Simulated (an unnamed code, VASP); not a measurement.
NaTaO in VASP and in the unnamed code

```
Na Ta O
1.0
     2.99353    0.00000    0.00000
     0.00000    2.99353    0.00000
     0.00000    0.00000    5.60620
Na Ta O
1 1 1
Direct
  0.50000 0.50000 0.71753
  0.00000 0.00000 0.20082
  0.50000 0.50000 0.23381
```

Alike in both runs: functional PBE; k mesh 6 × 6 × 5; occupations gaussian, width 0.2 eV; no spin polarisation.

The unnamed code relaxed the structure, and its values are those at the end. VASP's run is a single point on that final structure, the one shown.

```csv
,VASP,unnamed code
version,VASP 6.6.1,unnamed code
potentials or method,"VASP PAW PBE potentials, release 64 (Na_pv, Ta_pv, O)","scalar-relativistic, plane waves, PAW"
plane-wave cutoff (eV),600,420
valence electrons in the cell,24,28
```

The unnamed code gave:

```
gap on the k mesh at the Fermi level (eV) : none
pressure (GPa)                            : 0.1
rms of the force components (eV/Å)        : 0.003
```

Problem. What did VASP give for the same quantities?

Solution. gap on the k mesh at the Fermi level (eV): none; pressure (GPa): 0.3; rms of the force components (eV/Å): 0.003.

A gap of «none» marks a metal or a gap that the smearing closes. VASP's potentials hold 24 valence electrons a cell and the unnamed code's 28, so a difference there can come from the potentials and not from the codes.

Spin-orbit coupling is off throughout.

Time and hardware:

- unnamed code: 53 s of wall time on 1 thread of an Arm Neoverse V1, started by `dft run input.yaml --threads 1 --pin off --max-ram 2560MiB --backend cpu --events-out ev --progress --plain --runs-dir out`.

Each run was timed once on a shared host, so it is rough. The unnamed code's time covers its whole relaxation, of 17 steps. The unnamed code was a development build.
